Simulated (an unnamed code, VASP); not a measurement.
AlN in VASP and in the unnamed code

The input INCAR:

```
  PREC = Accurate
  ENCUT = 520
  EDIFF = 1E-6
  ISMEAR = 0
  SIGMA = 0.05
  LREAL = False
  LASPH = True
  NELM = 60
  ALGO = Normal
  ISIF = 2
  LWAVE = False
  LCHARG = False
  GGA = PE
  NBANDS = 16
```

KPOINTS

```
Automatic mesh
0
Gamma
  12 12 6
```

Contents of POSCAR:

```
AlN
1.0
    3.1302395629      0.0000000000      0.0000000000
   -1.5651197815      2.7108669814      0.0000000000
    0.0000000000      0.0000000000      5.0179796548
Al N
2 2
Direct
    0.3333333333      0.6666666667      0.0017287175
    0.6666666667      0.3333333333      0.5017287175
    0.5471230544      0.8231716046      0.3832712825
    0.6666666667      0.3333333333      0.8832712825
```

Input for the unnamed code:

```yaml
crystal:
  lattice:
    - [3.1302395629, 0.0, 0.0]
    - [-1.5651197815, 2.7108669814, 0.0]
    - [0.0, 0.0, 5.0179796548]
  atoms:
    - { symbol: Al, position: [0.3333333333, 0.6666666667, 0.0017287175] }
    - { symbol: Al, position: [0.6666666667, 0.3333333333, 0.5017287175] }
    - { symbol: "N", position: [0.5471230544, 0.8231716046, 0.3832712825] }
    - { symbol: "N", position: [0.6666666667, 0.3333333333, 0.8832712825] }
basis:
  ecutwfc: 420
kpoints:
  mp_grid: { grid: [12, 12, 6] }
hamiltonian:
  xc: pbe
scf:
  occupations: { method: gaussian, width: 0.05 }
output:
  forces: true
  stress: true
  eigenvalues: true
```

Alike in both runs: task single point; functional PBE; k mesh 12 × 12 × 6; occupations gaussian, width 0.05 eV; no spin polarisation.

|  | VASP | unnamed code |
| --- | --- | --- |
| version | VASP 6.6.1 | unnamed code |
| potentials or method | VASP PAW PBE potentials, release 64 (Al, N) | scalar-relativistic, plane waves, PAW |
| plane-wave cutoff (eV) | 520 | 420 |
| valence electrons in the cell | 16 | 16 |

```csv
,VASP,unnamed code,unnamed code less VASP
gap on the k mesh at the Fermi level (eV),2.80,2.79,-0.005
least direct gap on the mesh (eV),2.80,2.79,-0.005
pressure (GPa),14.9,15.0,+0.06
"traceless stress, the component that is largest in VASP (GPa)",23.28,23.08,-0.204
rms of the force components (eV/Å),3.894,3.863,-0.0311
```

Atom by atom the forces differ by 0.031 eV/Å (rms over components).

How long it took:

- unnamed code: 21 s of wall time on 1 thread of an Arm Neoverse V1, started by `dft run input.yaml --threads 1 --pin off --max-ram 2560MiB --backend cpu --events-out ev --progress --plain --runs-dir out`.

Each run was timed once on a host shared with other jobs, which can slow it. A run may also have computed things that aren't shown. The unnamed code was a development build. These times show the scale of the cost.
